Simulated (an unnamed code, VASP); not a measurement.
## One calculation of LaAlH6, two programs

```xyz
8
Lattice="3.2206 1.8594 2.0839 -3.2206 1.8594 2.0839 0.0000 -3.7188 2.0839" Properties=species:S:1:pos:R:3 pbc="T T T"
Al    0.0000    0.0000    0.0000
H     2.0707    1.1955    3.2011
H    -2.0707    1.1955    3.2011
H     0.0000   -2.3910    3.2011
H    -2.0707   -1.1955    3.0507
H     2.0707   -1.1955    3.0507
H     0.0000    2.3910    3.0507
La    0.0000    0.0000    3.1259
```

Alike in both runs: functional PBEsol; k mesh 6 × 6 × 6; occupations gaussian, width 0.02 eV; no spin polarisation.

The unnamed code relaxed the structure, and its values are those at the end. VASP's run is a single point on that final structure, the one shown.

```csv
,VASP,unnamed code
version,VASP 6.6.1,unnamed code
potentials or method,"VASP PAW PBE potentials, release 64 (Al, H, La)","scalar-relativistic, plane waves, PAW"
plane-wave cutoff (eV),500,420
valence electrons in the cell,20,20
```

The unnamed code gave:

```
gap on the k mesh at the Fermi level (eV) : 2.35
least direct gap on the mesh (eV)         : 2.93
pressure (GPa)                            : 0.0
```

Question: Estimate VASP's values.

Answer: gap on the k mesh at the Fermi level (eV): 2.34; least direct gap on the mesh (eV): 2.93; pressure (GPa): -0.2.

VASP's potentials were made for PBE, not for PBEsol. The functional is the same, so the differences come from potentials, cutoffs and numerics.

Neither program's run includes spin-orbit coupling.

Cost of the runs:

- unnamed code: 3.6 s of wall time on 8 threads of an Arm Neoverse V2, started by `dft run input.yaml --threads 8 --pin off --max-ram 14336MiB --backend cpu --events-out ev --progress --plain --runs-dir out`.

Each run was timed once on a host shared with other jobs, which can slow it. The unnamed code's time covers its whole relaxation, of 7 steps. The unnamed code was a development build.
